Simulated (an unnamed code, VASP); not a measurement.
**Two plane-wave programs on AlO2**

Contents of INCAR:

```
PREC = Accurate ; ENCUT = 520
EDIFF = 1E-6 ; ISMEAR = 0
SIGMA = 0.1 ; LREAL = F
LASPH = T ; NELM = 150
ALGO = Normal ; ISIF = 2
LWAVE = F ; LCHARG = F
ISPIN = 2 ; MAGMOM = 0 1 1
LORBIT = 11 ; GGA = PE
NBANDS = 18
```

The input KPOINTS:

```
Automatic mesh
0
Gamma
  6 6 6
```

The input POSCAR:

```
AlO2
1.0
    1.4583826105      0.8419975928      4.0191330965
   -1.4583826105      0.8419975928      4.0191330965
    0.0000000000     -1.6839951856      4.0191330965
Al O
1 2
Direct
    0.0000000000      0.0000000000      0.0000000000
    0.5909964446      0.5909964446      0.5909964446
    0.4090035554      0.4090035554      0.4090035554
```

Input for the unnamed code:

```yaml
crystal:
  lattice:
    - [1.4583826105, 0.8419975928, 4.0191330965]
    - [-1.4583826105, 0.8419975928, 4.0191330965]
    - [0.0, -1.6839951856, 4.0191330965]
  atoms:
    - { symbol: Al, position: [0.0, 0.0, 0.0] }
    - { symbol: O, position: [0.5909964446, 0.5909964446, 0.5909964446], spin: 1.0 }
    - { symbol: O, position: [0.4090035554, 0.4090035554, 0.4090035554], spin: 1.0 }
basis:
  ecutwfc: 420
kpoints:
  mp_grid: { grid: [6, 6, 6] }
hamiltonian:
  xc: pbe
scf:
  occupations: { method: gaussian, width: 0.1 }
  lower_state_search: "off"
output:
  forces: true
  stress: true
  eigenvalues: true
  populations: true
magnetization:
  spin_polarized: true
```

Change from the starting cell: species swapped into the VS2 type (R-3m, No. 166).

Alike in both runs: task single point; functional PBE; k mesh 6 × 6 × 6; occupations gaussian, width 0.1 eV; collinear spin.

```csv
,VASP,unnamed code
version,VASP 6.6.1,unnamed code
potentials or method,"VASP PAW PBE potentials, release 64 (Al, O)","scalar-relativistic, plane waves, PAW"
plane-wave cutoff (eV),520,420
valence electrons in the cell,15,15
```

|  | VASP | unnamed code | unnamed code less VASP |
| --- | --- | --- | --- |
| gap on the k mesh at the Fermi level (eV) | none | none | - |
| pressure (GPa) | 0.6 | 0.7 | +0.05 |
| traceless stress, the component that is largest in VASP (GPa) | -0.80 | -0.60 | +0.206 |
| rms of the force components (eV/Å) | 0.026 | 0.031 | +0.0057 |
| net moment per atom (μB) | 0.22 | 0.22 | -0.001 |
| size of the moment on the site where the two differ most (μB) | 0.29 | 0.30 | +0.010 |

Site moments also hang on the region over which each program counts them. Atom by atom the forces differ by 0.006 eV/Å (rms over components). A gap of «none» marks a metal or a gap that the smearing closes.

The k mesh is coarse, so the values compare programs but aren't converged.

Run times:

- unnamed code: 3.3 s of wall time on 1 thread of an Arm Neoverse V1, started by `dft run input.yaml --threads 1 --pin off --max-ram 2048MiB --backend cpu --events-out ev --progress --plain --runs-dir out`.

Each time is that of a single run on a shared host, so it is rough. A time includes anything else that the run computed. The unnamed code was a development build.
